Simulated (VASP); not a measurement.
Input of a VASP 6.6.1 run:

The input INCAR:

```
SYSTEM = WCl6
PREC = Accurate
ENCUT = 520
EDIFF = 1E-6
ISMEAR = 0
SIGMA = 0.005
LREAL = .FALSE.
LASPH = .TRUE.
NELM = 80
ALGO = Normal
ISIF = 2
LWAVE = .FALSE.
LCHARG = .FALSE.
GGA = PE
IVDW = 12
IBRION = 2
NSW = 100
EDIFFG = -0.01
ISYM = 0
```

File KPOINTS:

```
Automatic mesh
0
G
  1 1 1
  0 0 0
```

POSCAR

```
WCl6
1.0
   15.5518221961      0.0000000000      0.0000000000
    0.0000000000     15.5984616229      0.0000000000
    0.0000000000      0.0000000000     15.5822276076
W Cl
1 6
Direct
    0.5008284713      0.4992622457      0.5002958929
    0.6463436933      0.5002092391      0.4991578227
    0.3536563067      0.4991664347      0.5008395962
    0.4996236506      0.6474011263      0.4993127415
    0.4995766806      0.3525988737      0.5013624549
    0.4990767559      0.4995438941      0.6470337786
    0.4998111425      0.5000280723      0.3529662214
```

Potentials or basis: VASP PAW PBE potentials, release 64 (W_sv, Cl).

Command:

```sh
$ cat potpaw_PBE.64/W_sv/POTCAR potpaw_PBE.64/Cl/POTCAR > POTCAR
$ mpirun -np 1 vasp_gam > vasp.out
```

Predict the dispersion energy per atom.

-0.068 eV.

Estimate the gap between the frontier levels.

2.14 eV.

Estimate the energy gained by relaxing.

3.3 meV/atom.

The path:
| step | energy change (eV) | largest force (eV/Å) | pressure (GPa) |
| --- | --- | --- | --- |
| 1 | 0.0000 | 0.6200 | 0.05 |
| 2 | -0.0190 | 0.3058 | 0.00 |
| 3 | -0.0197 | 0.2317 | 0.00 |
| 4 | -0.0220 | 0.0726 | -0.01 |
| 5 | -0.0220 | 0.0577 | -0.01 |
| 6 | -0.0226 | 0.0387 | -0.01 |
| 7 | -0.0229 | 0.0434 | 0.00 |
| 8 | -0.0231 | 0.0275 | 0.00 |
| 9 | -0.0231 | 0.0294 | 0.00 |
| 10 | -0.0231 | 0.0087 | 0.00 |

Caveat: spin-orbit coupling is left out, which moves the levels of the heavy elements.

Time and hardware: the PBE+D3(BJ) relaxation behind this (7 atoms in its input) needed 26 min (wall time) on one MPI rank of virtual AMD Turin. The host was shared, so the time is rough.
